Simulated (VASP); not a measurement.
# BeTe (Imm2) in VASP: notebook

Runs on BeTe. Level: PBE. Tasks: relaxation of the atoms.

Program: VASP 6.6.1. These are calculated values, not measurements. Logs are shortened: lines on timing, memory, paths and dates and some standing lists are left out, and cuts for length are marked.

## 1. The cell of the first run

It takes space group Imm2 (No. 44, orthorhombic). The conventional cell has a = 3.965 Å, b = 4.007 Å, c = 5.683 Å, α = 90.00°, β = 90.00°, γ = 90.00°. Be (site symmetry mm2) has 4 Te at 2.44 to 2.45 Å within 3.2 Å. Within 3.2 Å of Te (site symmetry mm2) lie 4 Be at 2.44 to 2.45 Å.

## 2. Relaxation of the atoms, PBE (strained cell)

INCAR reads:

```
SYSTEM = BeTe
  ALGO = Normal
  EDIFF = 1E-7
  EDIFFG = -0.002
  ENCUT = 520
  GGA = PE
  GGA_COMPAT = .FALSE.
  IBRION = 2
  ISIF = 2
  ISMEAR = 0
  LASPH = .TRUE.
  LCHARG = .FALSE.
  LREAL = .FALSE.
  LWAVE = .FALSE.
  NELM = 120
  NELMIN = 4
  NSW = 60
  PREC = Accurate
  SIGMA = 0.02
```

KPOINTS reads:

```
k-points
0
G
  8 8 8
  0 0 0
```

POSCAR reads:

```
BeTe
1.0
   -0.0149118508      2.8187943006      2.8412562388
    2.8187943006     -0.0149118508      2.8412562388
    2.8038824498      2.8038824498      0.0000000000
Be Te
1 1
Direct
   -0.0006404509     -0.0006404509      0.0006404509
    0.2506404509      0.2506404509      0.2493595491
```

Potentials or basis: VASP PAW PBE potentials, release 64 (Be, Te).

Started as:

```bash
cat potpaw_PBE.64/Be/POTCAR potpaw_PBE.64/Te/POTCAR > POTCAR
mpirun -np 1 vasp_std > vasp.out
```

OUTCAR:

```text
SYSTEM = BeTe
   EDIFF = 1E-7
   EDIFFG = -0.002
   ENCUT = 520
   GGA = PE
   IBRION = 2
   ISIF = 2
   ISMEAR = 0
   LASPH = .TRUE.
   LREAL = .FALSE.
   NELM = 120
   NELMIN = 4
   NSW = 60
   PREC = Accurate

 ion  position               nearest neighbor table
   1  0.999  0.999  0.001-   2 2.44   2 2.44   2 2.45   2 2.45
   2  0.251  0.251  0.249-   1 2.44   1 2.44   1 2.45   1 2.45

  LATTYP: Found a body centered orthorhombic cell.
 ALAT       =     3.9652885878
 B/A-ratio  =     1.0106365734
 C/A-ratio  =     1.4330640385

  Lattice vectors:

 A1 = (   0.0149118508,  -2.8187943006,  -2.8412562388)
 A2 = (  -0.0149118508,   2.8187943006,  -2.8412562388)
 A3 = (   2.8187943006,  -0.0149118508,   2.8412562388)

Analysis of symmetry for initial positions (statically):
=====================================================================
 Subroutine PRICEL returns:
 Original cell was already a primitive cell.

 Routine SETGRP: Setting up the symmetry group for a
 body centered orthorhombic supercell.

 Subroutine GETGRP returns: Found  4 space group operations
 (whereof  4 operations were pure point group operations)
 out of a pool of  8 trial point group operations.

The static configuration has the point symmetry C_2v.

Analysis of symmetry for dynamics (positions and initial velocities):
=====================================================================
 Subroutine PRICEL returns:
 Original cell was already a primitive cell.

 Routine SETGRP: Setting up the symmetry group for a
 body centered orthorhombic supercell.

 Subroutine GETGRP returns: Found  4 space group operations
 (whereof  4 operations were pure point group operations)
 out of a pool of  8 trial point group operations.

The dynamic configuration has the point symmetry C_2v.

 Subroutine INISYM returns: Found  4 space group operations
 (whereof  4 operations are pure point group operations),
 and found     1 'primitive' translations

----------------------------------------------------------------------------------------

                                     Primitive cell

  volume of cell :      45.1497

  direct lattice vectors                    reciprocal lattice vectors
    -0.014911851  2.818794301  2.841256239    -0.176447371  0.176447371  0.175978496
     2.818794301 -0.014911851  2.841256239     0.176447371 -0.176447371  0.175978496
     2.803882450  2.803882450  0.000000000     0.178324166  0.178324166 -0.175978496

  length of vectors
     4.002319413  4.002319413  3.965288588     0.305345346  0.305345346  0.307518207

  position of ions in fractional coordinates (direct lattice)
     0.999359549  0.999359549  0.000640451
     0.250640451  0.250640451  0.249359549

  ion indices of the primitive-cell ions
   primitive index   ion index
                 1           1
                 2           2

----------------------------------------------------------------------------------------

 KPOINTS: k-points

Automatic generation of k-mesh.
 Grid dimensions read from file:
 generate k-points for:    8    8    8

 Generating k-lattice:

  Cartesian coordinates                     Fractional coordinates (reciprocal lattice)
    -0.022055921  0.022055921  0.021997312     0.125000000  0.000000000  0.000000000
     0.022055921 -0.022055921  0.021997312     0.000000000  0.125000000  0.000000000
     0.022290521  0.022290521 -0.021997312    -0.000000000 -0.000000000  0.125000000

  Length of vectors
     0.038168168  0.038168168  0.038439776

  Shift w.r.t. Gamma in fractional coordinates (k-lattice)
     0.000000000  0.000000000  0.000000000

 Subroutine IBZKPT returns following result:
 ===========================================

 Found     95 irreducible k-points:

 Following reciprocal coordinates:
            Coordinates               Weight
  0.000000  0.000000  0.000000      1.000000
  0.125000  0.000000  0.000000      4.000000
  0.250000  0.000000  0.000000      4.000000
  0.375000  0.000000  0.000000      4.000000
  0.500000  0.000000  0.000000      2.000000
  0.125000  0.125000  0.000000      2.000000
[... 16 lines left out ...]
  0.125000 -0.000000  0.125000      4.000000
  0.250000  0.000000  0.125000      8.000000
 [... further k-points ...]
   k-points           NKPTS =     95   k-points in BZ     NKDIM =     95   number of bands    NBANDS=      8
   number of dos      NEDOS =    301   number of ions     NIONS =      2
   total plane-waves  NPLWV =  27000
   dimension x,y,z NGX =    30 NGY =   30 NGZ =   30
   dimension x,y,z NGXF=    60 NGYF=   60 NGZF=   60
   ions per type =               1   1
   NGX,Y,Z   is equivalent  to a cutoff of  12.46, 12.46, 12.58 a.u.
   NGXF,Y,Z  is equivalent  to a cutoff of  24.92, 24.92, 25.16 a.u.
 SYSTEM =  BeTe
   PREC   = accura    normal or accurate (medium, high low for compatibility)
   ISTART =      0    job   : 0-new  1-cont  2-samecut
   ICHARG =      2    charge: 1-file 2-atom 10-const
   ISPIN  =      1    spin polarized calculation?
   LNONCOLLINEAR =      F non collinear calculations
   LSORBIT =      F    spin-orbit coupling
   LASPH  =      T    aspherical Exc in radial PAW
   ENCUT  =  520.0 eV  38.22 Ry    6.18 a.u.   7.44  7.44  7.37*2*pi/ulx,y,z
   NELM   =    120;   NELMIN=  4; NELMDL= -5     # of ELM steps
   EDIFF  = 0.1E-06   stopping-criterion for ELM
   LREAL  =      F    real-space projection
   EDIFFG = -.2E-02   stopping-criterion for IOM
   NSW    =     60    number of steps for IOM
   IBRION =      2    ionic relax: 0-MD 1-quasi-New 2-CG
   NFREE  =      1    steps in history (QN), initial steepest desc. (CG)
   ISIF   =      2    stress and relaxation
   ISYM   =      2    0-nonsym 1-usesym 2-fastsym
   POTIM  = 0.5000    time-step for ionic-motion
   TEBEG  =    0.0;   TEEND  =   0.0 temperature during run
   PSTRESS=    0.0 pullay stress
   NELECT =       8.0000    total number of electrons
   NUPDOWN=      -1.0000    fix difference up-down
   EMIN   =  10.00;   EMAX   =-10.00  energy-range for DOS
   EFERMI =   0.00;   METHOD = LEGACY
   ISMEAR =     0;   SIGMA  =   0.02  broadening in eV -4-tet -1-fermi 0-gaus
   EFERMI_NEDOS =   21; number of points for ismear=-14 and -15
   IALGO  =     38    algorithm
   IMIX   =      4    mixing-type and parameters
     AMIX     =   0.40;   BMIX     =  1.00
     AMIX_MAG =   1.60;   BMIX_MAG =  1.00
  volume/ion in A,a.u.               =      22.57       152.34
  Fermi-wavevector in a.u.,A,eV,Ry     =   0.919503  1.737609 11.503532  0.845486
  Thomas-Fermi vector in A             =   2.044704
   LORBIT       =      0    0 simple, 1 ext, 2 COOP (PROOUT), +10 PAW based schemes
   GGA     = PE    functional components
   LHFCALC =     F    Hartree Fock is set to
   AEXX    =    0.0000 exact exchange contribution
   IVDW    =     0    specifies the selected vdW correction
   LEPSILON=     F    determine dielectric tensor
   LRPA    =     F    only Hartree local field effects (RPA)
 conjugate gradient relaxation of ions
 non-spin polarized calculation
 Gauss-broadening in eV      SIGMA  =   0.02
  energy-cutoff  :      520.00
  volume of cell :       45.15
 maximum number of plane-waves:      1243
 NGX is ok and might be reduce to    30
   NGX = 15   NGY = 15   NGZ = 15

 number of electron       8.0000000 magnetization

 Free energy of the ion-electron system (eV)
  ---------------------------------------------------
  ext. energy  EPLUGINS =         0.00000000
  ---------------------------------------------------
  free energy    TOTEN  =        -7.62277292 eV

  energy without entropy =       -7.62277292  energy(sigma->0) =       -7.62277292

 E-fermi :   5.1398     XC(G=0):  -9.0132

 val. band max:        5.0320934409   @ k =   0.0000   0.0000   0.0000
 cond. band min:       6.9575321125   @ k =   0.5000  -0.0000   0.5000
 fundamental gap:      1.9254386715
 Fermi energy:         5.1397561840

 k-point     1 :       0.0000    0.0000    0.0000
  band No.  band energies     occupation
      1      -7.2507      2.00000
      2       4.9454      2.00000
      3       4.9477      2.00000
      4       5.0321      2.00000
      5       8.5391      0.00000
      6       8.5624      0.00000
      7       8.6389      0.00000
      8       8.7599      0.00000

 k-point     2 :       0.1250    0.0000    0.0000
  band No.  band energies     occupation
      1      -7.1070      2.00000
      2       3.6451      2.00000
      3       4.7181      2.00000
      4       4.8058      2.00000
      5       8.5129      0.00000
      6       8.9249      0.00000
      7       8.9726      0.00000
      8       9.9818      0.00000

 k-point     3 :       0.2500    0.0000    0.0000
  band No.  band energies     occupation
      1      -6.7116      2.00000
      2       1.6717      2.00000
      3       4.2899      2.00000
      4       4.3810      2.00000
      5       8.2964      0.00000
      6       9.4408      0.00000
      7       9.5002      0.00000
      8      11.9348      0.00000

 k-point     4 :       0.3750    0.0000    0.0000
  band No.  band energies     occupation
      1      -6.2111      2.00000
      2       0.1203      2.00000
      3       3.9589      2.00000
      4       4.0529      2.00000
      5       8.1217      0.00000
      6       9.5795      0.00000
      7       9.6540      0.00000
      8      12.8402      0.00000

 k-point     5 :       0.5000    0.0000    0.0000
  band No.  band energies     occupation
      1      -5.9517      2.00000
      2      -0.5001      2.00000
      3       3.8398      2.00000
      4       3.9349      2.00000
      5       8.0591      0.00000
      6       9.5536      0.00000
      7       9.6337      0.00000
      8      12.8252      0.00000
[... 177 lines left out ...]
 k-point    22 :      -0.0000   -0.0000    0.1250
  band No.  band energies     occupation
      1      -7.1037      2.00000
      2       3.7038      2.00000
      3       4.7206      2.00000
      4       4.7342      2.00000
      5       8.4650      0.00000
      6       8.8834      0.00000
      7       8.9559      0.00000
      8      10.0630      0.00000

 k-point    23 :       0.1250   -0.0000    0.1250
  band No.  band energies     occupation
      1      -7.0556      2.00000
      2       3.8914      2.00000
      3       4.3041      2.00000
      4       4.3365      2.00000
      5       8.2082      0.00000
      6       9.5010      0.00000
      7       9.5419      0.00000
      8       9.7547      0.00000

 k-point    24 :       0.2500    0.0000    0.1250
  band No.  band energies     occupation
      1      -6.7421      2.00000
      2       2.2650      2.00000
      3       3.8429      2.00000
      4       4.0295      2.00000
      5       8.3291      0.00000
      6       9.5417      0.00000
      7      10.2688      0.00000
      8      10.7773      0.00000

 [... further k-points ...]

------------------------ aborting loop because EDIFF is reached ----------------------------------------

  FORCE on cell =-STRESS in cart. coord.  units (eV):
  Direction    XX          YY          ZZ          XY          YZ          ZX
  --------------------------------------------------------------------------------------
  -------------------------------------------------------------------------------------
  Total        0.1833646      0.1833646      0.0447393      0.1500525      0.0000000      0.0000000
  in kB        6.5068547      6.5068547      1.5876136      5.3247462      0.0000000      0.0000000
  external PRESSURE =       4.8671077 kB  Pullay stress =       0.0000000 kB

 VOLUME and BASIS-vectors are now :
 -----------------------------------------------------------------------------
  energy-cutoff  :      520.00
  volume of cell :       45.15
      direct lattice vectors                 reciprocal lattice vectors
    -0.014911851  2.818794301  2.841256239    -0.176447371  0.176447371  0.175978496
     2.818794301 -0.014911851  2.841256239     0.176447371 -0.176447371  0.175978496
     2.803882450  2.803882450  0.000000000     0.178324166  0.178324166 -0.175978496

 POSITION                                       TOTAL-FORCE (eV/Angst)
 -----------------------------------------------------------------------------------
      2.80388      2.80388      5.67887         0.000000      0.000000      0.001278
      1.40194      1.40194      1.42427        -0.000000     -0.000000     -0.001278
 -----------------------------------------------------------------------------------
    total drift:                                0.000000      0.000000      0.000082

  FREE ENERGIE OF THE ION-ELECTRON SYSTEM (eV)
  ---------------------------------------------------
  free  energy   TOTEN  =        -7.6227729209 eV

  energy  without entropy=       -7.6227729209  energy(sigma->0) =       -7.62277292

 reached required accuracy - stopping structural energy minimisation
```

Run time: 20 s. Hardware: 1 thread of Oxide Virtual Turin-like, shared host; peak memory 0.16 GiB.

Results:

```yaml
Free_energy: -7.6228 eV
Pressure_after_relaxing: 0.5 GPa
Band_gap_on_the_k_mesh: 1.93 eV (least direct gap 3.51 eV)
```

Final structure:
```yaml
crystal:
  lattice:
    - [-0.01491, 2.81879, 2.84126]
    - [2.81879, -0.01491, 2.84126]
    - [2.80388, 2.80388, 0.00000]
  atoms:
    - { symbol: Be, position: [0.99936, 0.99936, 0.00064] }
    - { symbol: Te, position: [0.25064, 0.25064, 0.24936] }
```

Caveat: the cell differs from its parent crystal (strained cell); spin-orbit coupling is left out, which moves the levels of the heavy elements.

## 3. Relaxation of the atoms, PBE (strained cell)

INCAR reads:

```
PREC = Accurate
ENCUT = 520
EDIFF = 1E-7
ISMEAR = 0
SIGMA = 0.02
LREAL = False
LASPH = True
NELM = 120
ALGO = Normal
ISIF = 2
LWAVE = False
LCHARG = False
GGA = PE
IBRION = 2
NSW = 60
EDIFFG = -0.002
GGA_COMPAT = False
NELMIN = 4
```

KPOINTS reads:

```
regular mesh
0
Gamma
  8 8 8
```

POSCAR reads:

```
BeTe
1.0
   -0.0145072055      2.8183896553      2.8422542932
    2.8183896553     -0.0145072055      2.8422542932
    2.8038824498      2.8038824498      0.0000000000
Be Te
1 1
Direct
   -0.0005975005     -0.0005975005      0.0005975005
    0.2505975005      0.2505975005      0.2494024995
```

Potentials or basis: VASP PAW PBE potentials, release 64 (Be, Te).

Started as:

```bash
cat potpaw_PBE.64/Be/POTCAR potpaw_PBE.64/Te/POTCAR > POTCAR
mpirun -np 1 vasp_std > vasp.out
```

It took 20 s on 1 thread of Oxide Virtual Turin-like, shared host; peak memory 0.16 GiB.

The run converged. Its results:

```
Free energy             : -7.6228 eV
Pressure after relaxing : 0.5 GPa
Band gap on the k mesh  : 1.93 eV (least direct gap 3.51 eV)
```

Stress tensor (GPa, compression positive):
```
0.66 0.52 0.00
0.52 0.66 0.00
0.00 0.00 0.14
```

Final structure:
```
Be Te
1.0
    -0.01451    2.81839    2.84225
     2.81839   -0.01451    2.84225
     2.80388    2.80388    0.00000
Be Te
1 1
Direct
  0.99940 0.99940 0.00060
  0.25060 0.25060 0.24940
```

Levels at points of the mesh, in eV from the valence-band top:
```csv
k point,band 2,band 3,band 4,band 5,band 6,band 7
"(0.00, 0.00, 0.00)",-0.09,-0.08,0.00,3.51,3.53,3.61
"(0.50, 0.00, 0.00)",-5.53,-1.19,-1.10,3.03,4.52,4.60
"(0.50, 0.50, 0.00)",-5.14,-2.68,-2.56,1.98,2.68,9.55
"(0.00, 0.00, 0.50)",-5.52,-1.22,-1.17,2.95,4.51,4.53
"(0.50, 0.00, 0.50)",-5.10,-2.69,-2.67,1.93,2.60,9.56
```

Caveat: the cell differs from its parent crystal (strained cell); spin-orbit coupling is left out, which moves the levels of the heavy elements. A k mesh can miss the band edges.
